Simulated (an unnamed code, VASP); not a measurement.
Two plane-wave programs on LiNbO3

```
CELL_PARAMETERS angstrom
2.59222 1.49662 5.05639
-2.59222 1.49662 5.05639
0.00000 -2.99324 5.05639
ATOMIC_POSITIONS crystal
Li 0.28159 0.28159 0.28159
Li 0.78159 0.78159 0.78159
Nb 0.00049 0.00049 0.00049
Nb 0.50049 0.50049 0.50049
O 0.11046 0.35803 0.72110
O 0.72110 0.11046 0.35803
O 0.35803 0.72110 0.11046
O 0.22110 0.85803 0.61046
O 0.85803 0.61046 0.22110
O 0.61046 0.22110 0.85803
```

Alike in both runs: task single point; functional PBE; k mesh 6 × 6 × 6; occupations gaussian, width 0.05 eV; no spin polarisation.

|  | VASP | unnamed code |
| --- | --- | --- |
| version | VASP 6.6.1 | unnamed code |
| potentials or method | VASP PAW PBE potentials, release 64 (Li_sv, Nb_sv, O) | scalar-relativistic, plane waves, PAW |
| plane-wave cutoff (eV) | 520 | 520 |
| valence electrons in the cell | 68 | 68 |

The unnamed code gave:

| Quantity | Value |
| --- | --- |
| gap on the k mesh at the Fermi level (eV) | 3.18 |
| least direct gap on the mesh (eV) | 3.19 |
| rms of the force components (eV/Å) | 0.432 |

Problem. Which values does VASP return?

Solution. gap on the k mesh at the Fermi level (eV): 3.16; least direct gap on the mesh (eV): 3.18; rms of the force components (eV/Å): 0.426.

Atom by atom the forces differ by 0.009 eV/Å (rms over components).

Noted on VASP's run: the cutoff is under 1.25 times that of the potentials, so the pressure is a little rough.

How long it took:

- unnamed code: 5.7 s of wall time on 4 threads of an Arm Neoverse V1, started by `dft run input.yaml --threads 4 --pin off --max-ram 8192MiB --backend cpu --events-out ev --progress --plain --runs-dir out`.

Each run was timed once on a host shared with other jobs, which can slow it. A time includes anything else that the run computed. The unnamed code was a development build. These times show the scale of the cost.
